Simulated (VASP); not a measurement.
# Cd (Fd-3m) in VASP: notebook

Cd is run at these levels: LDA; tasks: single point.

All numbers are computed with VASP 6.6.1; they aren't measurements. Logs are shortened: lines on timing, memory, paths and dates and some standing lists are left out, and cuts for length are marked.

## 1. The cell of the first run

Symmetry: Fd-3m, No. 227, cubic system. Conventional cell: a = 6.473 Å, b = 6.473 Å, c = 6.473 Å, α = 90.00°, β = 90.00°, γ = 90.00°. Cd (site symmetry -43m) has 4 Cd at 2.80 Å within 3.7 Å.

This isn't the form of Cd at room conditions, which is hcp.

## 2. Single point, LDA (33.90 Å³/atom)

Input file INCAR:

```
SYSTEM = Cd
PREC = Accurate ; ENCUT = 520
EDIFF = 1E-6 ; ISMEAR = -1
SIGMA = 0.1 ; LREAL = .False.
LASPH = .True. ; NELM = 80
ALGO = Normal ; ISIF = 2
LWAVE = .False. ; LCHARG = .False.
GGA = CA ; NBANDS = 19
```

Input file KPOINTS:

```
regular mesh
0
Gamma
  10 10 10
  0 0 0
```

Input file POSCAR:

```
Cd
1.0
    0.0000000000      3.2364396173      3.2364396173
    3.2364396173      0.0000000000      3.2364396173
    3.2364396173      3.2364396173      0.0000000000
Cd
2
Direct
    0.1250000000      0.1250000000      0.1250000000
    0.8750000000      0.8750000000      0.8750000000
```

Potentials or basis: VASP PAW LDA potentials, release 64 (Cd).

The run is started by

```console
> cat potpaw_LDA.64/Cd/POTCAR > POTCAR
> mpirun -np 1 vasp_std > vasp.out
```

OUTCAR:

```text
SYSTEM = Cd
   PREC = Accurate
   ENCUT = 520
   EDIFF = 1E-6
   ISMEAR = -1
   LREAL = .False.
   LASPH = .True.
   NELM = 80
   ISIF = 2
   GGA = CA

 ion  position               nearest neighbor table
   1  0.125  0.125  0.125-   2 2.80   2 2.80   2 2.80   2 2.80
   2  0.875  0.875  0.875-   1 2.80   1 2.80   1 2.80   1 2.80

  LATTYP: Found a face centered cubic cell.
 ALAT       =     6.4728792346

  Lattice vectors:

 A1 = (   0.0000000000,   3.2364396173,   3.2364396173)
 A2 = (   3.2364396173,   0.0000000000,   3.2364396173)
 A3 = (   3.2364396173,   3.2364396173,   0.0000000000)

Analysis of symmetry for initial positions (statically):
=====================================================================
 Subroutine PRICEL returns:
 Original cell was already a primitive cell.

 Routine SETGRP: Setting up the symmetry group for a
 face centered cubic supercell.

 Subroutine GETGRP returns: Found 48 space group operations
 (whereof 12 operations were pure point group operations)
 out of a pool of 48 trial point group operations.

The static configuration has the point symmetry D_3d.
 The point group associated with its full space group is O_h .

Analysis of symmetry for dynamics (positions and initial velocities):
=====================================================================
 Subroutine PRICEL returns:
 Original cell was already a primitive cell.

 Routine SETGRP: Setting up the symmetry group for a
 face centered cubic supercell.

 Subroutine GETGRP returns: Found 48 space group operations
 (whereof 12 operations were pure point group operations)
 out of a pool of 48 trial point group operations.

The dynamic configuration has the point symmetry D_3d.
 The point group associated with its full space group is O_h .

 Subroutine INISYM returns: Found 48 space group operations
 (whereof 12 operations are pure point group operations),
 and found     1 'primitive' translations

----------------------------------------------------------------------------------------

                                     Primitive cell

  volume of cell :      67.8004

  direct lattice vectors                    reciprocal lattice vectors
     0.000000000  3.236439617  3.236439617    -0.154490755  0.154490755  0.154490755
     3.236439617  0.000000000  3.236439617     0.154490755 -0.154490755  0.154490755
     3.236439617  3.236439617  0.000000000     0.154490755  0.154490755 -0.154490755

  length of vectors
     4.577016801  4.577016801  4.577016801     0.267585837  0.267585837  0.267585837

  position of ions in fractional coordinates (direct lattice)
     0.125000000  0.125000000  0.125000000
     0.875000000  0.875000000  0.875000000

  ion indices of the primitive-cell ions
   primitive index   ion index
                 1           1
                 2           2

----------------------------------------------------------------------------------------

 KPOINTS: regular mesh

Automatic generation of k-mesh.
 Grid dimensions read from file:
 generate k-points for:   10   10   10

 Generating k-lattice:

  Cartesian coordinates                     Fractional coordinates (reciprocal lattice)
    -0.015449076  0.015449076  0.015449076     0.100000000  0.000000000  0.000000000
     0.015449076 -0.015449076  0.015449076     0.000000000  0.100000000  0.000000000
     0.015449076  0.015449076 -0.015449076     0.000000000  0.000000000  0.100000000

  Length of vectors
     0.026758584  0.026758584  0.026758584

  Shift w.r.t. Gamma in fractional coordinates (k-lattice)
     0.000000000  0.000000000  0.000000000

 Subroutine IBZKPT returns following result:
 ===========================================

 Found     47 irreducible k-points:

 Following reciprocal coordinates:
            Coordinates               Weight
  0.000000  0.000000  0.000000      1.000000
  0.100000  0.000000  0.000000      8.000000
  0.200000  0.000000  0.000000      8.000000
  0.300000  0.000000  0.000000      8.000000
  0.400000  0.000000  0.000000      8.000000
  0.500000  0.000000  0.000000      4.000000
[... 16 lines left out ...]
  0.300000  0.300000  0.000000      6.000000
  0.400000  0.300000  0.000000     24.000000
 [... further k-points ...]
   k-points           NKPTS =     47   k-points in BZ     NKDIM =     47   number of bands    NBANDS=     19
   number of dos      NEDOS =    301   number of ions     NIONS =      2
   total plane-waves  NPLWV =  46656
   dimension x,y,z NGX =    36 NGY =   36 NGZ =   36
   dimension x,y,z NGXF=    72 NGYF=   72 NGZF=   72
   ions per type =               2
   NGX,Y,Z   is equivalent  to a cutoff of  13.08, 13.08, 13.08 a.u.
   NGXF,Y,Z  is equivalent  to a cutoff of  26.15, 26.15, 26.15 a.u.
 SYSTEM =  Cd
   PREC   = accura    normal or accurate (medium, high low for compatibility)
   ISTART =      0    job   : 0-new  1-cont  2-samecut
   ICHARG =      2    charge: 1-file 2-atom 10-const
   ISPIN  =      1    spin polarized calculation?
   LNONCOLLINEAR =      F non collinear calculations
   LSORBIT =      F    spin-orbit coupling
   LASPH  =      T    aspherical Exc in radial PAW
   ENCUT  =  520.0 eV  38.22 Ry    6.18 a.u.   8.51  8.51  8.51*2*pi/ulx,y,z
   NELM   =     80;   NELMIN=  2; NELMDL= -5     # of ELM steps
   EDIFF  = 0.1E-05   stopping-criterion for ELM
   LREAL  =      F    real-space projection
   EDIFFG = 0.1E-04   stopping-criterion for IOM
   NSW    =      0    number of steps for IOM
   IBRION =     -1    ionic relax: 0-MD 1-quasi-New 2-CG
   NFREE  =      0    steps in history (QN), initial steepest desc. (CG)
   ISIF   =      2    stress and relaxation
   ISYM   =      2    0-nonsym 1-usesym 2-fastsym
   POTIM  = 0.5000    time-step for ionic-motion
   TEBEG  =    0.0;   TEEND  =   0.0 temperature during run
   PSTRESS=    0.0 pullay stress
   NELECT =      24.0000    total number of electrons
   NUPDOWN=      -1.0000    fix difference up-down
   EMIN   =  10.00;   EMAX   =-10.00  energy-range for DOS
   EFERMI =   0.00;   METHOD = LEGACY
   ISMEAR =    -1;   SIGMA  =   0.10  broadening in eV -4-tet -1-fermi 0-gaus
   EFERMI_NEDOS =   21; number of points for ismear=-14 and -15
   IALGO  =     38    algorithm
   IMIX   =      4    mixing-type and parameters
     AMIX     =   0.40;   BMIX     =  1.00
     AMIX_MAG =   1.60;   BMIX_MAG =  1.00
  volume/ion in A,a.u.               =      33.90       228.77
  Fermi-wavevector in a.u.,A,eV,Ry     =   1.158069  2.188433 18.247094  1.341124
  Thomas-Fermi vector in A             =   2.294675
   LORBIT       =      0    0 simple, 1 ext, 2 COOP (PROOUT), +10 PAW based schemes
   GGA     = CA    functional components
   LHFCALC =     F    Hartree Fock is set to
   AEXX    =    0.0000 exact exchange contribution
   IVDW    =     0    specifies the selected vdW correction
   LEPSILON=     F    determine dielectric tensor
   LRPA    =     F    only Hartree local field effects (RPA)
 non-spin polarized calculation
  energy-cutoff  :      520.00
  volume of cell :       67.80
 maximum number of plane-waves:      1850
 NGX is ok and might be reduce to    36

 number of electron      23.9999991 magnetization

 Free energy of the ion-electron system (eV)
  ---------------------------------------------------
  ext. energy  EPLUGINS =         0.00000000
  ---------------------------------------------------
  free energy    TOTEN  =        -2.02864729 eV

  energy without entropy =       -1.99029430  energy(sigma->0) =       -2.00947080

 E-fermi :   0.1111     XC(G=0):  -8.8993

 val. band max:        0.1082086449   @ k =  -0.2000   0.2000   0.0000
 cond. band min:       0.1199609755   @ k =  -0.3000   0.3000   0.1000
 fundamental gap:      0.0117523307
 Fermi energy:         0.1111479757

 k-point     1 :       0.0000    0.0000    0.0000
  band No.  band energies     occupation
      1      -9.0730      2.00000
      2      -9.0730      2.00000
      3      -9.0730      2.00000
      4      -9.0094      2.00000
      5      -9.0094      2.00000
      6      -8.2386      2.00000
[... 11 lines left out ...]
     18       5.9667      0.00000
     19       7.4440      0.00000

 k-point     2 :       0.1000    0.0000    0.0000
  band No.  band energies     occupation
      1      -9.1046      2.00000
      2      -9.1046      2.00000
      3      -9.0702      2.00000
      4      -8.9666      2.00000
      5      -8.9666      2.00000
      6      -8.2569      2.00000
[... 11 lines left out ...]
     18       6.9753      0.00000
     19       8.2798      0.00000

 k-point     3 :       0.2000    0.0000    0.0000
  band No.  band energies     occupation
      1      -9.1359      2.00000
      2      -9.1359      2.00000
      3      -9.0630      2.00000
      4      -8.9093      2.00000
      5      -8.9093      2.00000
      6      -8.3029      2.00000
[... 11 lines left out ...]
     18       8.1095      0.00000
     19       8.5785      0.00000

 k-point     4 :       0.3000    0.0000    0.0000
  band No.  band energies     occupation
      1      -9.1472      2.00000
      2      -9.1472      2.00000
      3      -9.0547      2.00000
      4      -8.8747      2.00000
      5      -8.8747      2.00000
      6      -8.3577      2.00000
[... 11 lines left out ...]
     18       7.9155      0.00000
     19       9.5215      0.00000

 k-point     5 :       0.4000    0.0000    0.0000
  band No.  band energies     occupation
      1      -9.1443      2.00000
      2      -9.1443      2.00000
      3      -9.0479      2.00000
      4      -8.8672      2.00000
      5      -8.8672      2.00000
      6      -8.4011      2.00000
[... 11 lines left out ...]
     18       7.5189      0.00000
     19      10.9879      0.00000
[... 334 lines left out ...]
      2      -9.1916      2.00000
      3      -8.9647      2.00000
      4      -8.8558      2.00000
      5      -8.7252      2.00000
      6      -8.4722      2.00000
[... 11 lines left out ...]
     18       8.8790      0.00000
     19       9.6128      0.00000

 k-point    22 :      -0.2000    0.2000    0.0000
  band No.  band energies     occupation
      1      -9.1928      2.00000
      2      -9.1632      2.00000
      3      -9.0059      2.00000
      4      -8.8916      2.00000
      5      -8.7685      2.00000
      6      -8.4200      2.00000
[... 11 lines left out ...]
     18       7.5719      0.00000
     19       8.9568      0.00000

 k-point    23 :       0.3000    0.3000    0.0000
  band No.  band energies     occupation
      1      -9.1674      2.00000
      2      -9.1290      2.00000
      3      -9.1290      2.00000
      4      -8.8041      2.00000
      5      -8.6927      2.00000
      6      -8.6488      2.00000
[... 11 lines left out ...]
     18      10.0558      0.00000
     19      11.0870      0.00000

 k-point    24 :       0.4000    0.3000    0.0000
  band No.  band energies     occupation
      1      -9.1926      2.00000
      2      -9.1418      2.00000
      3      -9.0915      2.00000
      4      -8.7587      2.00000
      5      -8.7423      2.00000
      6      -8.5869      2.00000
[... 11 lines left out ...]
     18      10.2400      0.00000
     19      12.3819      0.00000

 [... further k-points ...]

------------------------ aborting loop because EDIFF is reached ----------------------------------------

  FORCE on cell =-STRESS in cart. coord.  units (eV):
  Direction    XX          YY          ZZ          XY          YZ          ZX
  --------------------------------------------------------------------------------------
  -------------------------------------------------------------------------------------
  Total       -0.6026638     -0.6026638     -0.6026638      0.0000000      0.0000000      0.0000000
  in kB      -14.2414150    -14.2414150    -14.2414150      0.0000000      0.0000000      0.0000000
  external PRESSURE =     -14.2414150 kB  Pullay stress =       0.0000000 kB

 VOLUME and BASIS-vectors are now :
 -----------------------------------------------------------------------------
  energy-cutoff  :      520.00
  volume of cell :       67.80
      direct lattice vectors                 reciprocal lattice vectors
     0.000000000  3.236439617  3.236439617    -0.154490755  0.154490755  0.154490755
     3.236439617  0.000000000  3.236439617     0.154490755 -0.154490755  0.154490755
     3.236439617  3.236439617  0.000000000     0.154490755  0.154490755 -0.154490755

 POSITION                                       TOTAL-FORCE (eV/Angst)
 -----------------------------------------------------------------------------------
      0.80911      0.80911      0.80911        -0.000000     -0.000000     -0.000000
      5.66377      5.66377      5.66377         0.000000      0.000000      0.000000
 -----------------------------------------------------------------------------------
    total drift:                                0.000000      0.000000      0.000000

  FREE ENERGIE OF THE ION-ELECTRON SYSTEM (eV)
  ---------------------------------------------------
  free  energy   TOTEN  =        -2.0286472923 eV

  energy  without entropy=       -1.9902943005  energy(sigma->0) =       -2.00947080
```

It took 46 s on 1 thread of Intel Xeon 8481C, shared host; peak memory 0.19 GiB.

What came out:

| Item | Value |
| --- | --- |
| Free energy | -2.0286 eV |
| Pressure | -1.4 GPa |
| Band gap on the k mesh | zero (bands 12 and 13 overlap by 5.09 eV) |

Levels at points of the mesh, in eV from the Fermi level:
```csv
k point,band 9,band 10,band 11,band 12,band 13,band 14,band 15,band 16
"(0.00, 0.00, 0.00)",-8.15,-8.15,-6.69,4.66,4.66,4.66,5.58,5.86
"(0.50, 0.00, 0.00)",-8.12,-8.12,-4.35,-2.63,2.92,2.92,4.76,6.64
"(0.50, 0.50, 0.00)",-8.06,-8.06,-2.94,-2.94,0.98,0.98,3.95,3.95
```

## 3. Single point, LDA (32.64 Å³/atom)

This run uses another cell than the first one, of 32.64 Å³/atom.

Input file INCAR:

```
ALGO = Normal ; EDIFF = 1E-6
ENCUT = 520 ; GGA = CA
ISIF = 2 ; ISMEAR = -1
LASPH = True ; LCHARG = False
LREAL = False ; LWAVE = False
NBANDS = 19 ; NELM = 60
PREC = Accurate ; SIGMA = 0.1
```

Input file KPOINTS:

```
k-points
0
Gamma
  10 10 10
```

Input file POSCAR:

```
Cd
1.0
    0.0000000000      3.1959798806      3.1959798806
    3.1959798806      0.0000000000      3.1959798806
    3.1959798806      3.1959798806      0.0000000000
Cd
2
Direct
    0.1250000000      0.1250000000      0.1250000000
    0.8750000000      0.8750000000      0.8750000000
```

Potentials or basis: VASP PAW LDA potentials, release 64 (Cd).

The run is started by

```console
> cat potpaw_LDA.64/Cd/POTCAR > POTCAR
> mpirun -np 1 vasp_std > vasp.out
```

Run time: 18 s. Hardware: 1 thread of Intel Xeon 8481C, shared host; peak memory 0.19 GiB.

It converged, with:

```
Free energy            : -2.0448 eV
Pressure               : -0.6 GPa
Band gap on the k mesh : zero (bands 12 and 13 overlap by 5.32 eV)
```

Levels at points of the mesh, in eV from the Fermi level:
```
           k point  band 8  band 9  band 10  band 11  band 12  band 13  band 14  band 15  band 16  band 17
(0.00, 0.00, 0.00)   -8.36   -8.14    -8.14    -6.85     4.84     4.84     4.84     5.93     6.02     6.02
(0.50, 0.00, 0.00)   -8.38   -8.11    -8.11    -4.39    -2.70     3.02     3.02     5.03     6.80     6.80
(0.50, 0.50, 0.00)   -8.47   -8.05    -8.05    -2.95    -2.95     0.99     0.99     4.06     4.06    12.77
```

## 4. Single point, LDA (31.39 Å³/atom)

This run uses another cell than the first one, of 31.39 Å³/atom.

Input file INCAR:

```
PREC     = Accurate       # precision mode
ENCUT    = 520            # plane-wave cutoff, eV
EDIFF    = 1E-6           # SCF threshold, eV
ISMEAR   = -1             # smearing method
SIGMA    = 0.1            # smearing width, eV
LREAL    = F              # projectors in reciprocal space
LASPH    = T              # aspherical terms in the spheres
NELM     = 80             # most SCF steps
ALGO     = Normal         # electronic algorithm
ISIF     = 2              # what is computed and relaxed
LWAVE    = F              # write WAVECAR
LCHARG   = F              # write CHGCAR
NBANDS   = 19             # bands
```

Input file KPOINTS:

```
Automatic mesh
0
Gamma
  10 10 10
```

Input file POSCAR:

```
Cd
1.0
    0.0000000000      3.1544689498      3.1544689498
    3.1544689498      0.0000000000      3.1544689498
    3.1544689498      3.1544689498      0.0000000000
Cd
2
Direct
    0.1250000000      0.1250000000      0.1250000000
    0.8750000000      0.8750000000      0.8750000000
```

The run is started by

```console
> cat potpaw_LDA.64/Cd/POTCAR > POTCAR
> mpirun -np 1 vasp_std > vasp.out
```

Run time: 14 s. Hardware: 1 thread of Intel Xeon 8481C, shared host; peak memory 0.19 GiB.

The run converged. Its results:

```yaml
Free_energy: -2.0463 eV
Pressure: 0.5 GPa
Band_gap_on_the_k_mesh: zero (bands 12 and 13 overlap by 5.56 eV)
```

Levels at points of the mesh, in eV from the Fermi level:
```tsv
k point	band 8	band 9	band 10	band 11	band 12	band 13	band 14	band 15	band 16	band 17
(0.00, 0.00, 0.00)	-8.38	-8.13	-8.13	-7.02	5.03	5.03	5.03	6.19	6.19	6.19
(0.50, 0.00, 0.00)	-8.39	-8.11	-8.11	-4.42	-2.79	3.13	3.13	5.31	6.97	6.97
(0.50, 0.50, 0.00)	-8.50	-8.04	-8.04	-2.97	-2.97	1.00	1.00	4.18	4.18	13.18
```

## 5. The runs side by side

```csv
cell,gap on the mesh (eV),pressure (GPa)
"a = 4.577 Å, angles 60.0°, 2 atoms",none,-1.4
"a = 4.520 Å, angles 60.0°, 2 atoms",none,-0.6
"a = 4.461 Å, angles 60.0°, 2 atoms",none,0.5
```

Alike in all rows: task single point; level LDA; potentials or basis VASP PAW LDA potentials, release 64 (Cd); no spin polarisation; k mesh 10 × 10 × 10; cutoff (eV) 520; smearing fermi-dirac 0.1 eV.

Total energies depend on the potentials used, so only differences within one code and one set of settings carry meaning.

The gap in the log of VASP goes by the Fermi energy; the results here count the filled bands.